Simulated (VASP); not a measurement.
A run of VASP 6.6.1 is set up as follows.

Contents of INCAR:

```
SYSTEM = NbCuP2
  PREC = Accurate
  ENCUT = 520
  EDIFF = 1E-6
  ISMEAR = 0
  SIGMA = 0.2
  LREAL = .False.
  LASPH = .True.
  NELM = 100
  ALGO = Normal
  ISIF = 2
  LWAVE = .False.
  LCHARG = .False.
  GGA = PE
  NBANDS = 44
```

Contents of KPOINTS:

```
regular mesh
0
Gamma
  6 4 4
  0 0 0
```

File POSCAR:

```
NbCuP2
1.0
   -3.5702097017      0.0000000289      0.0000000000
    0.0000000000      0.0000000000     -5.5331669000
   -0.0000000500     -6.1837845970      0.0000000000
Nb Cu P
2 2 4
Direct
    0.0000000000      0.5000000000      1.0000000000
    0.5000000000      0.5000000000      0.5000000000
    0.0000000000      0.0000000000      1.0000000000
    0.5000000000      0.0000000000      0.5000000000
    0.5000000000      0.2310290000      0.8333333333
    1.0000000000      0.2310290000      0.3333333333
    0.5000000000      0.7689710000      0.8333333333
    1.0000000000      0.7689710000      0.3333333333
```

Potentials or basis: VASP PAW PBE potentials, release 64 (Nb_sv, Cu, P).

The run is started by

```sh
$ cat potpaw_PBE.64/Nb_sv/POTCAR potpaw_PBE.64/Cu/POTCAR potpaw_PBE.64/P/POTCAR > POTCAR
$ mpirun -np 1 vasp_std > vasp.out
```

**Question.** Predict the largest force.

**Answer.** 0.009 eV/Å.

**Question.** Estimate the pressure.

**Answer.** -0.2 GPa.

Forces in eV/Å, atoms in the order of the input:
```
Nb   0.000  0.001  0.000
Nb   0.000  0.001  0.000
Cu   0.000  0.006  0.000
Cu   0.000  0.006  0.000
P    0.000 -0.003  0.009
P    0.000 -0.003  0.009
P    0.000 -0.003 -0.009
P    0.000 -0.003 -0.009
```

The PBE single point behind this (8 atoms in its input) needed 1.9 min on one MPI rank of AMD EPYC 9R45 (Zen 5). The host was shared, so the time is rough.
